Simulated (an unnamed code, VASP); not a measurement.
# H in VASP and in the unnamed code

```
H
1.0
     5.29960    0.00000    0.00000
    -2.64980    4.58959    0.00000
     0.00000    0.00000    4.20920
H
2
Direct
  0.33333 0.66667 0.25000
  0.66667 0.33333 0.75000
```

Alike in both runs: task single point; functional PBE; k mesh 6 × 6 × 6; occupations gaussian, width 0.05 eV; collinear spin.

|  | VASP | unnamed code |
| --- | --- | --- |
| version | VASP 6.6.1 | unnamed code |
| potentials or method | VASP PAW PBE potentials, release 64 (H) | scalar-relativistic, plane waves, PAW |
| plane-wave cutoff (eV) | 520 | 520 |
| valence electrons in the cell | 2 | 2 |

```tsv
	VASP	unnamed code	unnamed code less VASP
gap on the k mesh at the Fermi level (eV)	6.74	6.74	+0.001
least direct gap on the mesh (eV)	7.27	7.27	+0.001
pressure (GPa)	0.0	0.1	+0.03
net moment per atom (μB)	1.00	1.00	0.000
size of the moment on the site where the two differ most (μB)	0.38	0.95	+0.564
```

Site moments also hang on the region over which each program counts them. The unnamed code's warnings: nearly empty spin channel levels not settled, published levels not confirmed.

How long it took:

- unnamed code: 15 s of wall time on 1 thread of an Arm Neoverse V1, started by `dft run input.yaml --threads 1 --pin off --max-ram 2048MiB --backend cpu --events-out ev --progress --plain --runs-dir out`.

Each time is that of a single run on a shared host, so it is rough. A run may also have computed things that aren't shown. The unnamed code was a development build.
